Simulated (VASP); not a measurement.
A run of VASP 6.6.1:

The input INCAR:

```
PREC = Accurate
ENCUT = 750
EDIFF = 1E-6
ISMEAR = -1
SIGMA = 0.15
LREAL = F
LASPH = T
NELM = 120
ALGO = Normal
ISIF = 2
LWAVE = F
LCHARG = F
GGA = PE
NBANDS = 14
GGA_COMPAT = F
```

KPOINTS

```
Automatic mesh
0
Gamma
  2 2 2
  0.5 0.5 0.5
```

Contents of POSCAR:

```
LiCu
1.0
   -2.9659660000      0.0415430000      2.8832870000
   -0.0581540000      2.8277310000      2.8666760000
   -2.8965780000      2.7749540000      0.1109310000
Cu Li
1 1
Direct
    0.1293790000      0.7887530000      0.1115850000
    0.3694570000      1.0238930000      0.3793490000
```

Potentials or basis: VASP PAW PBE potentials, release 64 (Cu, Li_sv).

Command:

```console
$ cat potpaw_PBE.64/Cu/POTCAR potpaw_PBE.64/Li_sv/POTCAR > POTCAR
$ mpirun -np 1 vasp_std > vasp.out
```

Hardware: 1 thread of Intel(R) Xeon(R) 6975P-C (Granite Rapids) (shared host).

Question: Estimate the wall time of this run.

Answer: Run time: 7.3 s on 1 thread of Intel(R) Xeon(R) 6975P-C (Granite Rapids), with other jobs on the host, peak memory 0.21 GiB. Counts: scf iterations 13, k points 4.
